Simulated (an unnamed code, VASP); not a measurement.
# One calculation of Ga2BSb3, two programs

INCAR

```
ALGO = Normal
EDIFF = 1E-6
EDIFFG = -0.01
ENCUT = 600
GGA = PE
IBRION = 2
ISIF = 3
ISMEAR = 0
LASPH = True
LCHARG = False
LREAL = False
LWAVE = False
NELM = 80
NSW = 100
PREC = Accurate
SIGMA = 0.1
```

Contents of KPOINTS:

```
k-points
0
Gamma
  6 6 10
```

The input POSCAR:

```
Ga2BSb3
1.0
    6.9222005103      0.0000000000      0.0000000000
   -3.4611002552      5.9948014921      0.0000000000
    0.0000000000      0.0000000000      4.0792973441
Ga B Sb
2 1 3
Direct
    0.3333333333      0.6666666667      0.5000000000
    0.6666666667      0.3333333333      0.5000000000
    0.0000000000      0.0000000000      0.5000000000
    0.0000000000      0.5000000000      0.0000000000
    0.5000000000      0.0000000000      0.0000000000
    0.5000000000      0.5000000000      0.0000000000
```

Input for the unnamed code:

```yaml
crystal:
  lattice:
    - [6.9222005103, 0.0, 0.0]
    - [-3.4611002552, 5.9948014921, 0.0]
    - [0.0, 0.0, 4.0792973441]
  atoms:
    - { symbol: Ga, position: [0.3333333333, 0.6666666667, 0.5] }
    - { symbol: Ga, position: [0.6666666667, 0.3333333333, 0.5] }
    - { symbol: B, position: [0.0, 0.0, 0.5] }
    - { symbol: Sb, position: [0.0, 0.5, 0.0] }
    - { symbol: Sb, position: [0.5, 0.0, 0.0] }
    - { symbol: Sb, position: [0.5, 0.5, 0.0] }
basis:
  ecutwfc: 420
kpoints:
  mp_grid: { grid: [6, 6, 10] }
hamiltonian:
  xc: pbe
scf:
  occupations: { method: gaussian, width: 0.1 }
output:
  forces: true
  stress: true
  eigenvalues: true
relax:
  adjacent_minimum: "off"
  f_tol: 0.01
  max_steps: 80
  cell: { stress_tol: 0.05 }
```

Change from the starting cell: species swapped into the TbB2Rh3 type (P6/mmm, No. 191).

Alike in both runs: task relaxation of cell and atoms; functional PBE; k mesh 6 × 6 × 10; occupations gaussian, width 0.1 eV; no spin polarisation.

```csv
,VASP,unnamed code
version,VASP 6.6.1,unnamed code
potentials or method,"VASP PAW PBE potentials, release 64 (Ga_d, B, Sb)","scalar-relativistic, plane waves, PAW"
plane-wave cutoff (eV),600,420
valence electrons in the cell,44,74
```

```tsv
	VASP	unnamed code	unnamed code less VASP
gap on the k mesh at the Fermi level, each at its own relaxed structure (eV)	none	none	-
relaxed volume (Å³/atom)	27.31	27.30	-0.016
relaxed length of the cell vector where the two differ most in proportion (Å)	4.873	4.869	-0.0037
```

A gap of «none» marks a metal or a gap that the smearing closes. VASP's potentials hold 44 valence electrons a cell and the unnamed code's 74, so a difference there can come from the potentials and not from the codes.

Neither program's run includes spin-orbit coupling.

Time and hardware:

- unnamed code: 6.5 min of wall time on 1 thread of an Intel Xeon at 2.7 GHz, started by `dft run input.yaml --threads 1 --pin off --max-ram 2560MiB --backend cpu --events-out ev --progress --plain --runs-dir out`.

Each time is that of a single run on a shared host, so it is rough. The unnamed code's time covers its whole relaxation, of 12 steps. The unnamed code was a development build.
